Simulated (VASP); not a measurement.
Runs of VASP 6.6.1 on Rh. The structure is that of space group Fm-3m (No. 225), or close to it. The cells are those of the table. 

| cell | gap on the mesh (eV) | pressure (GPa) |
| --- | --- | --- |
| a = 2.653 Å, angles 60.0°, 1 atom | none | 18.8 |
| a = 2.624 Å, angles 60.0°, 1 atom | none | 31.1 |
| a = 2.761 Å, angles 60.0°, 1 atom | none | -12.8 |
| a = 2.681 Å, angles 60.0°, 1 atom | none | (a) |
| a = 2.787 Å, angles 60.0°, 1 atom | none | (b) |
| a = 2.708 Å, angles 60.0°, 1 atom | none | 0.1 |

Alike in all rows: task single point; level PBE; potentials or basis VASP PAW PBE potentials, release 64 (Rh_pv); no spin polarisation; k mesh 18 × 18 × 18; cutoff (eV) 500; smearing methfessel-paxton 0.2 eV.

Task: Estimate the missing entries.

Result: (a) 8.6; (b) -17.7.

Caveats: the cell stands under pressure (at least some runs); the cell stands under tension (at least some runs).

A k mesh can miss the band edges, and the runs leave out spin-orbit coupling on Rh.

A gap of «none» marks levels without a gap at the run's occupations.

Cost: 6 timed runs behind this (PBE single point) took 13 to 41 s of wall time each (median 27 s), on one MPI rank of various Intel Xeon processors. Launch command: `mpirun -np 1 vasp_std > vasp.out`. The hosts were shared with other jobs.
